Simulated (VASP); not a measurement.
Here is a VASP 6.6.1 calculation.

File INCAR:

```
ALGO = Normal
EDIFF = 1E-6
ENCUT = 600
GGA = PE
GGA_COMPAT = False
ISIF = 2
ISMEAR = -1
LASPH = True
LCHARG = True
LELF = True
LREAL = False
LVHAR = True
LWAVE = False
NBANDS = 17
NELM = 120
PREC = Accurate
SIGMA = 0.02
```

The input KPOINTS:

```
k-points
0
Gamma
  8 8 8
```

POSCAR

```
SnO
1.0
    3.1859574034      0.0000000000      0.0000000000
    0.0000000000      3.1859574034      0.0000000000
    0.0000000000      0.0000000000      3.0435195960
Sn O
1 1
Direct
    0.0000000000      0.0000000000      0.0000000000
    0.5000000000      0.5000000000      0.5000000000
```

Potentials or basis: VASP PAW PBE potentials, release 64 (Sn_d, O).

The run is started by

```console
$ cat potpaw_PBE.64/Sn_d/POTCAR potpaw_PBE.64/O/POTCAR > POTCAR
$ mpirun -np 1 vasp_std > vasp.out
```

**Question.** What does it give for the pressure?

**Answer.** -0.6 GPa.

**Question.** Predict the band gap on the k mesh.

**Answer.** Zero (bands 10 and 11 overlap by 0.49 eV).

Stress tensor (GPa, compression positive):
```
-2.54  0.00  0.00
 0.00 -2.54  0.00
 0.00  0.00  3.34
```

Caveat: the cell differs from its parent crystal (epitaxial xy strain +2.7%); the stress differs along the axes, from -3 to 3 GPa; the structure was generated, so it needn't be the stable form of SnO; semilocal functionals underestimate gaps, and a narrow one can read as zero; spin-orbit coupling is left out, which moves the levels of the heavy elements.

The PBE single point behind this (2 atoms in its input) took 28 s of wall time on one MPI rank of Intel Xeon 8481C. The host was shared with other jobs.
